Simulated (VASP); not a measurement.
# Pa2Te (Fm-3m) in VASP: further runs

The runs below take Pa2Te through single point, with PBEsol.

Program: VASP 6.6.1. These are calculated values, not measurements. Logs are shortened: lines on timing, memory, paths and dates and some standing lists are left out, and cuts for length are marked.

### 1 The cell of the first run

It takes space group Fm-3m (No. 225, cubic). Conventional cell: a = 7.002 Å, b = 7.002 Å, c = 7.002 Å, α = 90.00°, β = 90.00°, γ = 90.00°. Pa (site symmetry -43m) has 4 Te at 3.03 Å and 6 Pa at 3.50 Å within 4.0 Å. Within 4.0 Å of Te (site symmetry m-3m) lie 8 Pa at 3.03 Å.

### 2 Single point, PBEsol, collinear spin (28.61 Å³/atom)

Input file INCAR:

```
SYSTEM = Pa2Te
PREC = Accurate
ENCUT = 520
EDIFF = 1E-6
ISMEAR = 0
SIGMA = 0.05
LREAL = .False.
LASPH = .True.
NELM = 150
ALGO = Normal
ISIF = 2
LWAVE = .False.
LCHARG = .True.
ISPIN = 2
MAGMOM = 0.05 0.05 0
LORBIT = 11
LMAXMIX = 6
GGA = PS
LELF = .True.
LVHAR = .True.
NBANDS = 27
```

Input file KPOINTS:

```
regular mesh
0
Gamma
  8 8 8
  0 0 0
```

Input file POSCAR:

```
Pa2Te
1.0
    0.0000000000      3.5010241222      3.5010241222
    3.5010241222      0.0000000000      3.5010241222
    3.5010241222      3.5010241222      0.0000000000
Pa Te
2 1
Direct
    0.2500000000      0.2500000000      0.2500000000
    0.7500000000      0.7500000000      0.7500000000
    0.0000000000      0.0000000000      0.0000000000
```

Potentials or basis: VASP PAW PBE potentials, release 64 (Pa, Te).

Started as:

```
> cat potpaw_PBE.64/Pa/POTCAR potpaw_PBE.64/Te/POTCAR > POTCAR
> mpirun -np 1 vasp_std > vasp.out
```

OUTCAR:

```text
SYSTEM = Pa2Te
   PREC = Accurate
   ENCUT = 520
   EDIFF = 1E-6
   ISMEAR = 0
   LREAL = .False.
   LASPH = .True.
   NELM = 150
   ISIF = 2
   ISPIN = 2
   LORBIT = 11
   GGA = PS

 ion  position               nearest neighbor table
   1  0.250  0.250  0.250-   3 3.03   3 3.03   3 3.03   3 3.03   2 3.50   2 3.50   2 3.50   2 3.50
                             2 3.50   2 3.50
   2  0.750  0.750  0.750-   3 3.03   3 3.03   3 3.03   3 3.03   1 3.50   1 3.50   1 3.50   1 3.50
                             1 3.50   1 3.50
   3  0.000  0.000  0.000-   2 3.03   2 3.03   2 3.03   1 3.03   1 3.03   1 3.03   2 3.03   1 3.03

  LATTYP: Found a face centered cubic cell.
 ALAT       =     7.0020482444

  Lattice vectors:

 A1 = (   0.0000000000,   3.5010241222,   3.5010241222)
 A2 = (   3.5010241222,   0.0000000000,   3.5010241222)
 A3 = (   3.5010241222,   3.5010241222,   0.0000000000)

Analysis of symmetry for initial positions (statically):
=====================================================================
 Subroutine PRICEL returns:
 Original cell was already a primitive cell.

 Routine SETGRP: Setting up the symmetry group for a
 face centered cubic supercell.

 Subroutine GETGRP returns: Found 48 space group operations
 (whereof 48 operations were pure point group operations)
 out of a pool of 48 trial point group operations.

The static configuration has the point symmetry O_h .

Analysis of symmetry for dynamics (positions and initial velocities):
=====================================================================
 Subroutine PRICEL returns:
 Original cell was already a primitive cell.

 Routine SETGRP: Setting up the symmetry group for a
 face centered cubic supercell.

 Subroutine GETGRP returns: Found 48 space group operations
 (whereof 48 operations were pure point group operations)
 out of a pool of 48 trial point group operations.

The dynamic configuration has the point symmetry O_h .

Analysis of structural, dynamic, and magnetic symmetry:
=====================================================================
 Subroutine PRICEL returns:
 Original cell was already a primitive cell.

 Routine SETGRP: Setting up the symmetry group for a
 face centered cubic supercell.

 Subroutine GETGRP returns: Found 48 space group operations
 (whereof 48 operations were pure point group operations)
 out of a pool of 48 trial point group operations.

The overall configuration has the point symmetry O_h .

 Subroutine INISYM returns: Found 48 space group operations
 (whereof 48 operations are pure point group operations),
 and found     1 'primitive' translations

----------------------------------------------------------------------------------------

                                     Primitive cell

  volume of cell :      85.8253

  direct lattice vectors                    reciprocal lattice vectors
     0.000000000  3.501024122  3.501024122    -0.142815354  0.142815354  0.142815354
     3.501024122  0.000000000  3.501024122     0.142815354 -0.142815354  0.142815354
     3.501024122  3.501024122  0.000000000     0.142815354  0.142815354 -0.142815354

  length of vectors
     4.951195796  4.951195796  4.951195796     0.247363450  0.247363450  0.247363450

  position of ions in fractional coordinates (direct lattice)
     0.250000000  0.250000000  0.250000000
     0.750000000  0.750000000  0.750000000
     0.000000000  0.000000000  0.000000000

  ion indices of the primitive-cell ions
   primitive index   ion index
                 1           1
                 2           2
                 3           3

----------------------------------------------------------------------------------------

 KPOINTS: regular mesh

Automatic generation of k-mesh.
 Grid dimensions read from file:
 generate k-points for:    8    8    8

 Generating k-lattice:

  Cartesian coordinates                     Fractional coordinates (reciprocal lattice)
    -0.017851919  0.017851919  0.017851919     0.125000000  0.000000000  0.000000000
     0.017851919 -0.017851919  0.017851919     0.000000000  0.125000000  0.000000000
     0.017851919  0.017851919 -0.017851919     0.000000000  0.000000000  0.125000000

  Length of vectors
     0.030920431  0.030920431  0.030920431

  Shift w.r.t. Gamma in fractional coordinates (k-lattice)
     0.000000000  0.000000000  0.000000000

 Subroutine IBZKPT returns following result:
 ===========================================

 Found     29 irreducible k-points:

 Following reciprocal coordinates:
            Coordinates               Weight
  0.000000  0.000000  0.000000      1.000000
  0.125000  0.000000  0.000000      8.000000
  0.250000  0.000000  0.000000      8.000000
  0.375000  0.000000  0.000000      8.000000
  0.500000  0.000000  0.000000      4.000000
  0.125000  0.125000  0.000000      6.000000
[... 16 lines left out ...]
  0.500000  0.250000  0.125000     48.000000
 -0.375000  0.250000  0.125000     24.000000
 [... further k-points ...]
   k-points           NKPTS =     29   k-points in BZ     NKDIM =     29   number of bands    NBANDS=     27
   number of dos      NEDOS =    301   number of ions     NIONS =      3
   total plane-waves  NPLWV =  64000
   dimension x,y,z NGX =    40 NGY =   40 NGZ =   40
   dimension x,y,z NGXF=    80 NGYF=   80 NGZF=   80
   ions per type =               2   1
   NGX,Y,Z   is equivalent  to a cutoff of  13.43, 13.43, 13.43 a.u.
   NGXF,Y,Z  is equivalent  to a cutoff of  26.86, 26.86, 26.86 a.u.
 SYSTEM =  Pa2Te
   PREC   = accura    normal or accurate (medium, high low for compatibility)
   ISTART =      0    job   : 0-new  1-cont  2-samecut
   ICHARG =      2    charge: 1-file 2-atom 10-const
   ISPIN  =      2    spin polarized calculation?
   LNONCOLLINEAR =      F non collinear calculations
   LSORBIT =      F    spin-orbit coupling
   LASPH  =      T    aspherical Exc in radial PAW
   ENCUT  =  520.0 eV  38.22 Ry    6.18 a.u.   9.21  9.21  9.21*2*pi/ulx,y,z
   NELM   =    150;   NELMIN=  2; NELMDL= -5     # of ELM steps
   EDIFF  = 0.1E-05   stopping-criterion for ELM
   LREAL  =      F    real-space projection
   EDIFFG = 0.1E-04   stopping-criterion for IOM
   NSW    =      0    number of steps for IOM
   IBRION =     -1    ionic relax: 0-MD 1-quasi-New 2-CG
   NFREE  =      0    steps in history (QN), initial steepest desc. (CG)
   ISIF   =      2    stress and relaxation
   ISYM   =      2    0-nonsym 1-usesym 2-fastsym
   POTIM  = 0.5000    time-step for ionic-motion
   TEBEG  =    0.0;   TEEND  =   0.0 temperature during run
   PSTRESS=    0.0 pullay stress
   NELECT =      32.0000    total number of electrons
   NUPDOWN=      -1.0000    fix difference up-down
   EMIN   =  10.00;   EMAX   =-10.00  energy-range for DOS
[... 5 lines left out ...]
     AMIX     =   0.40;   BMIX     =  1.00
     AMIX_MAG =   1.60;   BMIX_MAG =  1.00
  volume/ion in A,a.u.               =      28.61       193.06
  Fermi-wavevector in a.u.,A,eV,Ry     =   1.178292  2.226650 18.889959  1.388373
  Thomas-Fermi vector in A             =   2.314624
   LORBIT       =     11    0 simple, 1 ext, 2 COOP (PROOUT), +10 PAW based schemes
   GGA     = PS    functional components
   LHFCALC =     F    Hartree Fock is set to
   AEXX    =    0.0000 exact exchange contribution
   IVDW    =     0    specifies the selected vdW correction
   LEPSILON=     F    determine dielectric tensor
   LRPA    =     F    only Hartree local field effects (RPA)
 spin polarized calculation
 Gauss-broadening in eV      SIGMA  =   0.05
  energy-cutoff  :      520.00
  volume of cell :       85.83
 maximum number of plane-waves:      2332
 NGX is ok and might be reduce to    40
   NGX = 19   NGY = 19   NGZ = 19

 number of electron      32.0000000 magnetization       0.0202238

 Free energy of the ion-electron system (eV)
  ---------------------------------------------------
  ext. energy  EPLUGINS =         0.00000000
  ---------------------------------------------------
  free energy    TOTEN  =       -22.89966112 eV

  energy without entropy =      -22.88922289  energy(sigma->0) =      -22.89444201

 E-fermi :  10.2799     XC(G=0): -10.9856

 val. band max:       10.2542650720   @ k =   0.3750   0.0000   0.0000
 cond. band min:      10.2954535311   @ k =  -0.2500   0.5000   0.2500
 fundamental gap:      0.0411884592
 Fermi energy:        10.2798563392

 spin component 1

 k-point     1 :       0.0000    0.0000    0.0000
  band No.  band energies     occupation
      1     -32.1313      1.00000
      2     -31.9107      1.00000
      3      -8.9607      1.00000
      4      -8.9607      1.00000
      5      -8.9607      1.00000
      6      -8.0563      1.00000
[... 19 lines left out ...]
     26      11.4615      0.00000
     27      11.4615      0.00000

 k-point     2 :       0.1250    0.0000    0.0000
  band No.  band energies     occupation
      1     -32.1226      1.00000
      2     -31.9188      1.00000
      3      -8.9542      1.00000
      4      -8.9345      1.00000
      5      -8.9345      1.00000
      6      -8.1527      1.00000
[... 19 lines left out ...]
     26      11.4357      0.00000
     27      11.4862      0.00000

 k-point     3 :       0.2500    0.0000    0.0000
  band No.  band energies     occupation
      1     -32.0981      1.00000
      2     -31.9420      1.00000
      3      -8.9385      1.00000
      4      -8.8569      1.00000
      5      -8.8569      1.00000
      6      -8.3656      1.00000
[... 594 lines left out ...]
      1     -32.0529      1.00000
      2     -31.9847      1.00000
      3      -9.2848      1.00000
      4      -9.0475      1.00000
      5      -8.7911      1.00000
      6      -8.4079      1.00000
[... 19 lines left out ...]
     26      11.3225      0.00000
     27      11.6612      0.00000

 k-point    24 :      -0.3750    0.2500    0.1250
  band No.  band energies     occupation
      1     -32.0187      1.00000
      2     -32.0184      1.00000
      3      -9.3340      1.00000
      4      -9.0996      1.00000
      5      -8.6150      1.00000
      6      -8.6074      1.00000
[... 19 lines left out ...]
     26      11.3006      0.00000
     27      11.6923      0.00000

 [... further k-points ...]

 spin component 2

 k-point     1 :       0.0000    0.0000    0.0000
  band No.  band energies     occupation
      1     -32.1269      1.00000
      2     -31.9063      1.00000
      3      -8.9568      1.00000
      4      -8.9568      1.00000
      5      -8.9568      1.00000
      6      -8.0525      1.00000
[... 19 lines left out ...]
     26      11.4653      0.00000
     27      11.4653      0.00000

 k-point     2 :       0.1250    0.0000    0.0000
  band No.  band energies     occupation
      1     -32.1183      1.00000
      2     -31.9144      1.00000
      3      -8.9503      1.00000
      4      -8.9305      1.00000
      5      -8.9305      1.00000
      6      -8.1490      1.00000
[... 19 lines left out ...]
     26      11.4443      0.00000
     27      11.4900      0.00000

 k-point     3 :       0.2500    0.0000    0.0000
  band No.  band energies     occupation
      1     -32.0938      1.00000
      2     -31.9376      1.00000
      3      -8.9347      1.00000
      4      -8.8529      1.00000
      5      -8.8529      1.00000
      6      -8.3619      1.00000
[... 594 lines left out ...]
      1     -32.0485      1.00000
      2     -31.9804      1.00000
      3      -9.2811      1.00000
      4      -9.0437      1.00000
      5      -8.7872      1.00000
      6      -8.4041      1.00000
[... 19 lines left out ...]
     26      11.3262      0.00000
     27      11.6638      0.00000

 k-point    24 :      -0.3750    0.2500    0.1250
  band No.  band energies     occupation
      1     -32.0143      1.00000
      2     -32.0141      1.00000
      3      -9.3303      1.00000
      4      -9.0957      1.00000
      5      -8.6111      1.00000
      6      -8.6036      1.00000
[... 19 lines left out ...]
     26      11.3044      0.00000
     27      11.7224      0.00000

 [... further k-points ...]

------------------------ aborting loop because EDIFF is reached ----------------------------------------

  FORCE on cell =-STRESS in cart. coord.  units (eV):
  Direction    XX          YY          ZZ          XY          YZ          ZX
  --------------------------------------------------------------------------------------
  -------------------------------------------------------------------------------------
  Total        0.2724560      0.2724560      0.2724560      0.0000000      0.0000000      0.0000000
  in kB        5.0861796      5.0861796      5.0861796      0.0000000      0.0000000      0.0000000
  external PRESSURE =       5.0861796 kB  Pullay stress =       0.0000000 kB

 VOLUME and BASIS-vectors are now :
 -----------------------------------------------------------------------------
  energy-cutoff  :      520.00
  volume of cell :       85.83
      direct lattice vectors                 reciprocal lattice vectors
     0.000000000  3.501024122  3.501024122    -0.142815354  0.142815354  0.142815354
     3.501024122  0.000000000  3.501024122     0.142815354 -0.142815354  0.142815354
     3.501024122  3.501024122  0.000000000     0.142815354  0.142815354 -0.142815354

 POSITION                                       TOTAL-FORCE (eV/Angst)
 -----------------------------------------------------------------------------------
      1.75051      1.75051      1.75051        -0.000000      0.000000     -0.000000
      5.25154      5.25154      5.25154         0.000000     -0.000000     -0.000000
      0.00000      0.00000      0.00000         0.000000      0.000000      0.000000
 -----------------------------------------------------------------------------------
    total drift:                                0.000000     -0.000000      0.000000

  FREE ENERGIE OF THE ION-ELECTRON SYSTEM (eV)
  ---------------------------------------------------
  free  energy   TOTEN  =       -22.8996611236 eV

  energy  without entropy=      -22.8892228928  energy(sigma->0) =      -22.89444201

 total charge

# of ion       s       p       d       f       tot
--------------------------------------------------
    1        2.176   5.831   1.474   1.249  10.731
    2        2.176   5.831   1.474   1.249  10.731
    3        1.339   2.091   0.151   0.000   3.581
--------------------------------------------------
tot          5.692  13.753   3.099   2.498  25.042

 magnetization (x)

# of ion       s       p       d       f       tot
--------------------------------------------------
    1        0.000   0.000   0.001   0.006   0.007
    2        0.000   0.000   0.001   0.006   0.007
    3       -0.000  -0.000   0.000   0.000  -0.000
--------------------------------------------------
tot          0.000  -0.000   0.002   0.012   0.014
```

Wall time 91 s (1 thread of Intel Xeon 6975P-C (Granite Rapids), shared host); peak memory 0.36 GiB.

Results:

```yaml
Free_energy: -22.8997 eV
Pressure: 0.5 GPa
Band_gap_on_the_k_mesh: zero (filled and empty bands overlap)
Net_moment: 0.02 μB per cell
Valence_electrons_inside_the_program's_atomic_spheres: Pa 10.73; Te 3.58
```

Caveat: the PAW data sets were made with another functional, which shifts forces and pressure a little; spin-orbit coupling is left out, which moves the levels of the heavy elements.

(Part 1 of 2 ends here.)

The gap in the log of VASP goes by the Fermi energy; the results here count the filled bands.